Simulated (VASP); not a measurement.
# PbS2 (R3m) in VASP: further runs

PbS2 is run at these levels: PBE+D4, PBE, r2SCAN; tasks: single point.

Program: VASP 6.6.1. These are calculated values, not measurements. Logs are shortened: lines on timing, memory, paths and dates and some standing lists are left out, and cuts for length are marked.

## 1. The cell of the first run

The structure is trigonal, space group R3m (No. 160). The conventional cell has a = 3.831 Å, b = 3.831 Å, c = 16.217 Å, α = 90.00°, β = 90.00°, γ = 120.00°. Pb (site symmetry 3m) has 6 S at 2.76 to 2.80 Å within 3.6 Å. S (site symmetry 3m) has 3 Pb at 2.80 Å and 4 S at 3.01 to 3.37 Å within 3.7 Å. S (site symmetry 3m) has 3 Pb at 2.76 Å and 4 S at 3.01 to 3.37 Å within 3.6 Å.

## 2. Single point, PBE+D4

INCAR reads:

```
SYSTEM = PbS2
PREC = Accurate ; ENCUT = 500
EDIFF = 1E-6 ; ISMEAR = -1
SIGMA = 0.02 ; LREAL = .FALSE.
LASPH = .TRUE. ; NELM = 120
ALGO = Normal ; ISIF = 2
LWAVE = .FALSE. ; LCHARG = .TRUE.
GGA = PE ; IVDW = 13
LELF = .TRUE. ; LVHAR = .TRUE.
NBANDS = 20 ; GGA_COMPAT = .FALSE.
```

KPOINTS reads:

```
Automatic mesh
0
G
  6 6 6
  0 0 0
```

POSCAR reads:

```
PbS2
1.0
    1.9156248489      1.1059865221      5.4056713763
   -1.9156248489      1.1059865221      5.4056713763
    0.0000000000     -2.2119730443      5.4056713763
Pb S
1 2
Direct
   -0.0012367131     -0.0012367131     -0.0012367131
    0.4378043362      0.4378043362      0.4378043362
    0.2300990436      0.2300990436      0.2300990436
```

Potentials or basis: VASP PAW PBE potentials, release 64 (Pb_d, S).

Launch:

```
> cat potpaw_PBE.64/Pb_d/POTCAR potpaw_PBE.64/S/POTCAR > POTCAR
> mpirun -np 1 vasp_std > vasp.out
```

OUTCAR:

```text
SYSTEM = PbS2
   PREC = Accurate
   ENCUT = 500
   EDIFF = 1E-6
   ISMEAR = -1
   LREAL = .FALSE.
   LASPH = .TRUE.
   NELM = 120
   ISIF = 2
   GGA = PE
   IVDW = 13

 ion  position               nearest neighbor table
   1  0.999  0.999  0.999-   3 2.76   3 2.76   3 2.76   2 2.80   2 2.80   2 2.80
   2  0.438  0.438  0.438-   1 2.80   1 2.80   1 2.80
   3  0.230  0.230  0.230-   1 2.76   1 2.76   1 2.76

  LATTYP: Found a trigonal (rhomboedric) cell.
 ALAT       =     5.8407283602
 COS(alpha) =     0.7848621113

  Lattice vectors:

 A1 = (   1.9156248489,   1.1059865221,   5.4056713763)
 A2 = (  -1.9156248489,   1.1059865221,   5.4056713763)
 A3 = (   0.0000000000,  -2.2119730443,   5.4056713763)

Analysis of symmetry for initial positions (statically):
=====================================================================
 Subroutine PRICEL returns:
 Original cell was already a primitive cell.

 Routine SETGRP: Setting up the symmetry group for a
 trigonal (rhombohedral) supercell.

 Subroutine GETGRP returns: Found  6 space group operations
 (whereof  6 operations were pure point group operations)
 out of a pool of 12 trial point group operations.

The static configuration has the point symmetry C_3v.

Analysis of symmetry for dynamics (positions and initial velocities):
=====================================================================
 Subroutine PRICEL returns:
 Original cell was already a primitive cell.

 Routine SETGRP: Setting up the symmetry group for a
 trigonal (rhombohedral) supercell.

 Subroutine GETGRP returns: Found  6 space group operations
 (whereof  6 operations were pure point group operations)
 out of a pool of 12 trial point group operations.

The dynamic configuration has the point symmetry C_3v.

 Subroutine INISYM returns: Found  6 space group operations
 (whereof  6 operations are pure point group operations),
 and found     1 'primitive' translations

----------------------------------------------------------------------------------------

                                     Primitive cell

  volume of cell :      68.7165

  direct lattice vectors                    reciprocal lattice vectors
     1.915624849  1.105986522  5.405671376     0.261011440  0.150695025  0.061663633
    -1.915624849  1.105986522  5.405671376    -0.261011440  0.150695025  0.061663633
     0.000000000 -2.211973044  5.405671376     0.000000000 -0.301390050  0.061663633

  length of vectors
     5.840728360  5.840728360  5.840728360     0.307633493  0.307633493  0.307633493

  position of ions in fractional coordinates (direct lattice)
     0.998763287  0.998763287  0.998763287
     0.437804336  0.437804336  0.437804336
     0.230099044  0.230099044  0.230099044

  ion indices of the primitive-cell ions
   primitive index   ion index
                 1           1
                 2           2
                 3           3

----------------------------------------------------------------------------------------

 KPOINTS: Automatic mesh

Automatic generation of k-mesh.
 Grid dimensions read from file:
 generate k-points for:    6    6    6

 Generating k-lattice:

  Cartesian coordinates                     Fractional coordinates (reciprocal lattice)
     0.043501907  0.025115838  0.010277272     0.166666667  0.000000000 -0.000000000
    -0.043501907  0.025115838  0.010277272     0.000000000  0.166666667 -0.000000000
     0.000000000 -0.050231675  0.010277272    -0.000000000 -0.000000000  0.166666667

  Length of vectors
     0.051272249  0.051272249  0.051272249

  Shift w.r.t. Gamma in fractional coordinates (k-lattice)
     0.000000000  0.000000000  0.000000000

 Subroutine IBZKPT returns following result:
 ===========================================

 Found     32 irreducible k-points:

 Following reciprocal coordinates:
            Coordinates               Weight
  0.000000  0.000000  0.000000      1.000000
  0.166667 -0.000000 -0.000000      6.000000
  0.333333 -0.000000 -0.000000      6.000000
  0.500000  0.000000 -0.000000      3.000000
  0.166667  0.166667 -0.000000      6.000000
  0.333333  0.166667 -0.000000     12.000000
[... 16 lines left out ...]
  0.500000  0.500000  0.166667      6.000000
 -0.333333  0.500000  0.166667     12.000000
 [... further k-points ...]
   k-points           NKPTS =     32   k-points in BZ     NKDIM =     32   number of bands    NBANDS=     20
   number of dos      NEDOS =    301   number of ions     NIONS =      3
   total plane-waves  NPLWV = 110592
   dimension x,y,z NGX =    48 NGY =   48 NGZ =   48
   dimension x,y,z NGXF=    96 NGYF=   96 NGZF=   96
   ions per type =               1   2
   NGX,Y,Z   is equivalent  to a cutoff of  13.66, 13.66, 13.66 a.u.
   NGXF,Y,Z  is equivalent  to a cutoff of  27.32, 27.32, 27.32 a.u.
 SYSTEM =  PbS2
   PREC   = accura    normal or accurate (medium, high low for compatibility)
   ISTART =      0    job   : 0-new  1-cont  2-samecut
   ICHARG =      2    charge: 1-file 2-atom 10-const
   ISPIN  =      1    spin polarized calculation?
   LNONCOLLINEAR =      F non collinear calculations
   LSORBIT =      F    spin-orbit coupling
   LASPH  =      T    aspherical Exc in radial PAW
   ENCUT  =  500.0 eV  36.75 Ry    6.06 a.u.  10.65 10.65 10.65*2*pi/ulx,y,z
   NELM   =    120;   NELMIN=  2; NELMDL= -5     # of ELM steps
   EDIFF  = 0.1E-05   stopping-criterion for ELM
   LREAL  =      F    real-space projection
   EDIFFG = 0.1E-04   stopping-criterion for IOM
   NSW    =      0    number of steps for IOM
   IBRION =     -1    ionic relax: 0-MD 1-quasi-New 2-CG
   NFREE  =      0    steps in history (QN), initial steepest desc. (CG)
   ISIF   =      2    stress and relaxation
   ISYM   =      2    0-nonsym 1-usesym 2-fastsym
   POTIM  = 0.5000    time-step for ionic-motion
   TEBEG  =    0.0;   TEEND  =   0.0 temperature during run
   PSTRESS=    0.0 pullay stress
   NELECT =      26.0000    total number of electrons
   NUPDOWN=      -1.0000    fix difference up-down
   EMIN   =  10.00;   EMAX   =-10.00  energy-range for DOS
   EFERMI =   0.00;   METHOD = LEGACY
   ISMEAR =    -1;   SIGMA  =   0.02  broadening in eV -4-tet -1-fermi 0-gaus
   EFERMI_NEDOS =   21; number of points for ismear=-14 and -15
   IALGO  =     38    algorithm
   IMIX   =      4    mixing-type and parameters
     AMIX     =   0.40;   BMIX     =  1.00
     AMIX_MAG =   1.60;   BMIX_MAG =  1.00
  volume/ion in A,a.u.               =      22.91       154.57
  Fermi-wavevector in a.u.,A,eV,Ry     =   1.184074  2.237576 19.075797  1.402031
  Thomas-Fermi vector in A             =   2.320296
   LORBIT       =      0    0 simple, 1 ext, 2 COOP (PROOUT), +10 PAW based schemes
   GGA     = PE    functional components
   LHFCALC =     F    Hartree Fock is set to
   AEXX    =    0.0000 exact exchange contribution
   IVDW    =    13    specifies the selected vdW correction
   LEPSILON=     F    determine dielectric tensor
   LRPA    =     F    only Hartree local field effects (RPA)
 non-spin polarized calculation
  energy-cutoff  :      500.00
  volume of cell :       68.72
 maximum number of plane-waves:      1759
 NGX is ok and might be reduce to    48
   NGX = 21   NGY = 21   NGZ = 21

 number of electron      26.0000000 magnetization

 Free energy of the ion-electron system (eV)
  ---------------------------------------------------
  ext. energy  EPLUGINS =         0.00000000
  ---------------------------------------------------
  free energy    TOTEN  =       -11.23735565 eV

  energy without entropy =      -11.23281480  energy(sigma->0) =      -11.23508523

 E-fermi :   5.6052     XC(G=0):  -9.9453

 val. band max:        5.5669490221   @ k =   0.1667   0.1667  -0.0000
 cond. band min:       5.6127267524   @ k =   0.3333   0.1667  -0.0000
 fundamental gap:      0.0457777303
 Fermi energy:         5.6051744497

 k-point     1 :       0.0000    0.0000    0.0000
  band No.  band energies     occupation
      1     -11.1545      2.00000
      2     -11.1545      2.00000
      3     -11.0833      2.00000
      4     -11.0398      2.00000
      5     -11.0398      2.00000
      6      -8.6137      2.00000
[... 12 lines left out ...]
     19      14.0366      0.00000
     20      14.0559      0.00000

 k-point     2 :       0.1667   -0.0000   -0.0000
  band No.  band energies     occupation
      1     -11.1762      2.00000
      2     -11.1229      2.00000
      3     -11.0820      2.00000
      4     -11.0613      2.00000
      5     -11.0457      2.00000
      6      -8.3218      2.00000
[... 12 lines left out ...]
     19      14.4165      0.00000
     20      14.9083      0.00000

 k-point     3 :       0.3333   -0.0000   -0.0000
  band No.  band energies     occupation
      1     -11.2200      2.00000
      2     -11.1616      2.00000
      3     -11.0610      2.00000
      4     -11.0551      2.00000
      5     -11.0174      2.00000
      6      -7.5694      2.00000
[... 12 lines left out ...]
     19      14.5169      0.00000
     20      15.1028      0.00000

 k-point     4 :       0.5000    0.0000   -0.0000
  band No.  band energies     occupation
      1     -11.2421      2.00000
      2     -11.1988      2.00000
      3     -11.0638      2.00000
      4     -11.0255      2.00000
      5     -10.9958      2.00000
      6      -7.0078      2.00000
[... 12 lines left out ...]
     19      14.9107      0.00000
     20      16.5561      0.00000

 k-point     5 :       0.1667    0.1667   -0.0000
  band No.  band energies     occupation
      1     -11.1762      2.00000
      2     -11.1229      2.00000
      3     -11.0829      2.00000
      4     -11.0609      2.00000
      5     -11.0453      2.00000
      6      -8.2832      2.00000
[... 12 lines left out ...]
     19      14.2627      0.00000
     20      14.4803      0.00000
[... 353 lines left out ...]
      6      -6.7483      2.00000
[... 12 lines left out ...]
     19      14.0960      0.00000
     20      15.1650      0.00000

 k-point    22 :      -0.1667    0.3333    0.1667
  band No.  band energies     occupation
      1     -11.2107      2.00000
      2     -11.1866      2.00000
      3     -11.0769      2.00000
      4     -11.0583      2.00000
      5     -10.9973      2.00000
      6      -6.9924      2.00000
[... 12 lines left out ...]
     19      14.3290      0.00000
     20      15.6705      0.00000

 k-point    23 :       0.5000    0.5000    0.1667
  band No.  band energies     occupation
      1     -11.2190      2.00000
      2     -11.1711      2.00000
      3     -11.0603      2.00000
      4     -11.0545      2.00000
      5     -11.0140      2.00000
      6      -7.0488      2.00000
[... 12 lines left out ...]
     19      14.4995      0.00000
     20      14.9664      0.00000

 k-point    24 :      -0.3333    0.5000    0.1667
  band No.  band energies     occupation
      1     -11.2107      2.00000
      2     -11.1914      2.00000
      3     -11.0762      2.00000
      4     -11.0584      2.00000
      5     -10.9952      2.00000
      6      -6.5484      2.00000
[... 12 lines left out ...]
     19      14.2871      0.00000
     20      14.8619      0.00000

 [... further k-points ...]

------------------------ aborting loop because EDIFF is reached ----------------------------------------

  DFT-D4 for vdW energy calculation

  Edisp (eV):   -1.13847

  FORCE on cell =-STRESS in cart. coord.  units (eV):
  Direction    XX          YY          ZZ          XY          YZ          ZX
  --------------------------------------------------------------------------------------
  -------------------------------------------------------------------------------------
  Total      -0.03643    -0.03643    -0.16920     0.00000     0.00000     0.00000
  in kB      -0.84931    -0.84931    -3.94501     0.00000     0.00000     0.00000
  external pressure =       -1.88 kB  Pullay stress =        0.00 kB

 VOLUME and BASIS-vectors are now :
 -----------------------------------------------------------------------------
  energy-cutoff  :      500.00
  volume of cell :       68.72
      direct lattice vectors                 reciprocal lattice vectors
     1.915624849  1.105986522  5.405671376     0.261011440  0.150695025  0.061663633
    -1.915624849  1.105986522  5.405671376    -0.261011440  0.150695025  0.061663633
     0.000000000 -2.211973044  5.405671376     0.000000000 -0.301390050  0.061663633

 POSITION                                       TOTAL-FORCE (eV/Angst)
 -----------------------------------------------------------------------------------
      0.00000     -0.00000     16.19696         0.000000     -0.000000      0.040728
      0.00000     -0.00000      7.09988         0.000000     -0.000000      0.163633
      0.00000     -0.00000      3.73152         0.000000      0.000000     -0.204361
 -----------------------------------------------------------------------------------
    total drift:                                0.000000      0.000000      0.000432

  FREE ENERGIE OF THE ION-ELECTRON SYSTEM (eV)
  ---------------------------------------------------
  free  energy   TOTEN  =       -12.3758256678 eV

  energy  without entropy=      -12.3712848117  energy(sigma->0) =      -12.37355524
```

Wall time 1.7 min (1 thread of AMD EPYC 7R43 (Zen 3), shared host); peak memory 0.28 GiB.

What came out:

```yaml
Free_energy: -12.3758 eV
Pressure: -0.2 GPa
Largest_force: 0.204 eV/Å
Band_gap_on_the_k_mesh: zero (band 13 reaches 6.06 eV, above the bottom of band 14 at 4.95 eV)
Dispersion_energy_per_atom: -0.379 eV
```

Forces in eV/Å, atoms in the order of the input:
```
Pb   0.000  0.000  0.041
S    0.000  0.000  0.164
S    0.000  0.000 -0.204
```

Stress tensor (GPa, compression positive):
```
-0.08  0.00  0.00
 0.00 -0.08  0.00
 0.00  0.00 -0.39
```

Levels at points of the mesh, in eV from the Fermi level:
```
           k point  band 9  band 10  band 11  band 12  band 13  band 14  band 15  band 16  band 17  band 18
(0.00, 0.00, 0.00)   -1.37    -1.37    -1.20    -1.03    -1.03    -0.66     4.58     4.69     4.69     8.43
(0.50, 0.00, 0.00)   -4.80    -2.80    -2.11    -2.02    -1.99     0.33     2.31     4.66     5.73     8.66
(0.50, 0.50, 0.00)   -4.94    -3.10    -2.94    -1.93    -0.38     0.80     3.41     4.20     4.77     6.31
(0.50, 0.50, 0.50)   -2.75    -1.81    -1.81    -0.41    -0.41     1.06     3.66     4.34     4.34     5.81
```

Caveat: spin-orbit coupling is left out, which moves the levels of the heavy elements; pairwise dispersion overbinds metals, which lowers pressure and volume.

## 3. Single point, PBE

INCAR reads:

```
SYSTEM = PbS2
PREC = Accurate
ENCUT = 500
EDIFF = 1E-6
ISMEAR = 1
SIGMA = 0.5
LREAL = .False.
LASPH = .True.
NELM = 120
ALGO = Normal
ISIF = 2
LWAVE = .False.
LCHARG = .False.
GGA = PE
NBANDS = 20
GGA_COMPAT = .False.
```

KPOINTS reads:

```
regular mesh
0
Gamma
  6 6 6
  0 0 0
```

POSCAR is that of step 2.

Potentials or basis: VASP PAW PBE potentials, release 64 (Pb_d, S).

Launch:

```
> cat potpaw_PBE.64/Pb_d/POTCAR potpaw_PBE.64/S/POTCAR > POTCAR
> mpirun -np 1 vasp_std > vasp.out
```

OUTCAR:

```text
SYSTEM = PbS2
   PREC = Accurate
   ENCUT = 500
   EDIFF = 1E-6
   ISMEAR = 1
   LREAL = .False.
   LASPH = .True.
   NELM = 120
   ISIF = 2
   GGA = PE

 ion  position               nearest neighbor table
   1  0.999  0.999  0.999-   3 2.76   3 2.76   3 2.76   2 2.80   2 2.80   2 2.80
   2  0.438  0.438  0.438-   1 2.80   1 2.80   1 2.80
   3  0.230  0.230  0.230-   1 2.76   1 2.76   1 2.76

  LATTYP: Found a trigonal (rhomboedric) cell.
 ALAT       =     5.8407283602
 COS(alpha) =     0.7848621113

[... 745 lines left out ...]

  FORCE on cell =-STRESS in cart. coord.  units (eV):
  Direction    XX          YY          ZZ          XY          YZ          ZX
  --------------------------------------------------------------------------------------
  -------------------------------------------------------------------------------------
  Total        1.1073061      1.1073061      0.8540584      0.0000000     -0.0000000     -0.0000000
  in kB       25.8176735     25.8176735     19.9130131      0.0000000     -0.0000000     -0.0000000
  external PRESSURE =      23.8494534 kB  Pullay stress =       0.0000000 kB

 VOLUME and BASIS-vectors are now :
 -----------------------------------------------------------------------------
  energy-cutoff  :      500.00
  volume of cell :       68.72
      direct lattice vectors                 reciprocal lattice vectors
     1.915624849  1.105986522  5.405671376     0.261011440  0.150695025  0.061663633
    -1.915624849  1.105986522  5.405671376    -0.261011440  0.150695025  0.061663633
     0.000000000 -2.211973044  5.405671376     0.000000000 -0.301390050  0.061663633

 POSITION                                       TOTAL-FORCE (eV/Angst)
 -----------------------------------------------------------------------------------
      0.00000     -0.00000     16.19696         0.000000     -0.000000      0.015564
      0.00000     -0.00000      7.09988         0.000000     -0.000000      0.183314
      0.00000     -0.00000      3.73152         0.000000      0.000000     -0.198878
 -----------------------------------------------------------------------------------
    total drift:                                0.000000      0.000000      0.000427

  FREE ENERGIE OF THE ION-ELECTRON SYSTEM (eV)
  ---------------------------------------------------
  free  energy   TOTEN  =       -11.2382552938 eV

  energy  without entropy=      -11.2513209596  energy(sigma->0) =      -11.24261052
```

It took 1.8 min on 1 thread of AMD EPYC 7R43 (Zen 3), shared host; peak memory 0.27 GiB.

Results:

```yaml
Free_energy: -11.2383 eV
Pressure: 2.4 GPa
Largest_force: 0.199 eV/Å
Band_gap_on_the_k_mesh: zero (band 13 reaches 6.05 eV, above the bottom of band 14 at 4.94 eV)
```

Forces on the atoms (eV/Å):
```
Pb   0.000  0.000  0.016
S    0.000  0.000  0.183
S    0.000  0.000 -0.199
```

Stress tensor (GPa, compression positive):
```
2.58 0.00 0.00
0.00 2.58 0.00
0.00 0.00 1.99
```

Caveat: spin-orbit coupling is left out, which moves the levels of the heavy elements.

(Continued in part 2 of 2.)
